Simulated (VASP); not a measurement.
Crystal: BeTe.

```
CELL_PARAMETERS angstrom
0.00000 2.82862 2.82862
2.82862 0.00000 2.82862
2.82862 2.82862 0.00000
ATOMIC_POSITIONS crystal
Be 0.00000 0.00000 0.00000
Te 0.25000 0.25000 0.25000
```

Base run:

| Property | Result |
| --- | --- |
| Program | VASP 6.6.1 |
| Functional | PBE |
| Potentials or basis | VASP PAW PBE potentials, release 64 (Be, Te) |
| Cutoff | 600 eV |
| k mesh | 8 × 8 × 8 |
| Occupations | gaussian, width 0.01 eV |
| Spin | no spin polarisation |

Its results: band gap on the k mesh 2.01 eV, indirect (least direct gap 3.62 eV); pressure 0.3 GPa.

Task: After a change of settings the same cell gave: band gap on the k mesh 2.00 eV, indirect (least direct gap 3.61 eV); pressure 0.8 GPa. Which change was it?
A. functional from PBE to r2SCAN; cutoff from 600 eV to 660 eV; k mesh from 8 × 8 × 8 to 4 × 4 × 4
B. functional from PBE to PBEsol; k mesh from 8 × 8 × 8 to 4 × 4 × 4
C. k mesh from 8 × 8 × 8 to 4 × 4 × 4

Result: C.

Caveats: some runs use coarse meshes; spin-orbit coupling is left out, which moves the levels of the heavy elements.

Wall time of the runs with 2 atoms in the input: PBEsol single point, 8.2 s; PBE single point (2 runs), 10 to 22 s each; r2SCAN single point, 77 s. They ran on one MPI rank of Intel Xeon 8259CL. The times give a sense of scale, and aren't a controlled comparison. The hosts were shared, so the times are rough.
